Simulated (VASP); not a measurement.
Runs of VASP 6.6.1 on Rh. The structure is that of space group P6_3/mmc (No. 194), or close to it. The cells are those of the table. This isn't the form of Rh at room conditions, which is fcc.

```csv
fixed moment (μB),cell,pressure (GPa),moment (μB)
2.0,"a = 2.879, b = 2.879, c = 4.634 Å, angles 90.0, 90.0, 120.0°, 2 atoms",(a),2.00
1.75,"a = 2.778, b = 2.778, c = 4.471 Å, angles 90.0, 90.0, 120.0°, 2 atoms",-8.7,1.75
1.25,"a = 2.830, b = 2.830, c = 4.554 Å, angles 90.0, 90.0, 120.0°, 2 atoms",-19.6,1.25
1.5,"a = 2.830, b = 2.830, c = 4.554 Å, angles 90.0, 90.0, 120.0°, 2 atoms",-18.9,1.50
```

Alike in all rows: task single point; level PBE; potentials or basis VASP PAW PBE potentials, release 64 (Rh_pv); spin collinear, ferromagnetic start; k mesh 21 × 21 × 12; cutoff (eV) 500; smearing gaussian 0.15 eV.

Fill in the values left out.

(a) -23.3.

Caveats: the cell stands under tension; the total moment is fixed, so each spin has its own Fermi level and the state may be an excited one.

Run times: 4 timed runs behind this (PBE single point; inputs of 2 atoms) took 2.3 to 7.7 min of wall time each, on one MPI rank of various AMD EPYC and Intel Xeon processors. Launch command: `mpirun -np 1 vasp_std > vasp.out`. The hosts were shared with other jobs, which can slow a run.
